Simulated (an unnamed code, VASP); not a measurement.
**Al: VASP beside the unnamed code**

Contents of POSCAR:

```
Al
1.0
    2.8221979695      0.0000000000      0.0000000000
   -1.4110989848      2.4440951361      0.0000000000
    0.0000000000      0.0000000000      9.2620593401
Al
4
Direct
    0.0000000000      0.0000000000      0.0000000000
    0.2861006440      0.6194339773      0.2500000000
    0.0000000000      0.0000000000      0.5000000000
    0.6666666667      0.3333333333      0.7500000000
```

Contents of INCAR.step1:

```
SYSTEM = Al
  PREC = Accurate
  ENCUT = 520
  ISMEAR = 0
  SIGMA = 0.15
  LREAL = .False.
  LASPH = .True.
  NELM = 60
  NBANDS = 14
  GGA = PE
  ALGO = Normal
  EDIFF = 1E-4
  LWAVE = .True.
  LCHARG = .False.
```

INCAR.step2

```
SYSTEM = Al
  PREC = Accurate
  ENCUT = 520
  EDIFF = 1E-7
  ISMEAR = 0
  SIGMA = 0.15
  LREAL = .False.
  LASPH = .True.
  NELM = 60
  ALGO = Normal
  ISIF = 2
  LWAVE = .False.
  LCHARG = .True.
  METAGGA = R2SCAN
  LMIXTAU = .True.
  LELF = .True.
  LVHAR = .True.
  NBANDS = 14
  ISTART = 1
```

KPOINTS

```
regular mesh
0
Gamma
  18 18 6
  0 0 0
```

Input for the unnamed code:

```yaml
crystal:
  lattice:
    - [2.8221979695, 0.0, 0.0]
    - [-1.4110989848, 2.4440951361, 0.0]
    - [0.0, 0.0, 9.2620593401]
  atoms:
    - { symbol: Al, position: [0.0, 0.0, 0.0] }
    - { symbol: Al, position: [0.286100644, 0.6194339773, 0.25] }
    - { symbol: Al, position: [0.0, 0.0, 0.5] }
    - { symbol: Al, position: [0.6666666667, 0.3333333333, 0.75] }
basis:
  ecutwfc: 500
kpoints:
  mp_grid: { grid: [18, 18, 6] }
hamiltonian:
  xc: r2scan
scf:
  occupations: { method: gaussian, width: 0.15 }
output:
  forces: true
  stress: true
  eigenvalues: true
  write_density: true
  write_potential: true
  elf: true
  volumetric_format: npy
```

Alike in both runs: task single point; functional r2SCAN; k mesh 18 × 18 × 6; occupations gaussian, width 0.15 eV; no spin polarisation.

```csv
,VASP,unnamed code
version,VASP 6.6.1,unnamed code
potentials or method,"VASP PAW PBE potentials, release 64 (Al)","scalar-relativistic, plane waves, PAW"
plane-wave cutoff (eV),520,500
valence electrons in the cell,12,12
```

|  | VASP | unnamed code | unnamed code less VASP |
| --- | --- | --- | --- |
| gap on the k mesh at the Fermi level (eV) | none | none | - |
| pressure (GPa) | -0.2 | 0.1 | +0.32 |
| traceless stress, the component that is largest in VASP (GPa) | -0.20 | -0.20 | -0.002 |
| rms of the force components (eV/Å) | 0.067 | 0.067 | +0.0003 |

VASP's potentials were made for PBE, not for r2SCAN. Atom by atom the forces differ by 0.000 eV/Å (rms over components). A gap of «none» marks a metal or a gap that the smearing closes. The functional is the same, so the differences come from potentials, cutoffs and numerics.

Time and hardware:

- unnamed code: 105 s of wall time on 1 thread of an Arm Neoverse V2, started by `dft run input.yaml --threads 1 --pin off --max-ram 2560MiB --backend cpu --events-out ev --progress --plain --runs-dir out`.

Each time is that of a single run on a shared host, so it is rough. A run may also have computed things that aren't shown. The unnamed code was a development build. These times show the scale of the cost.
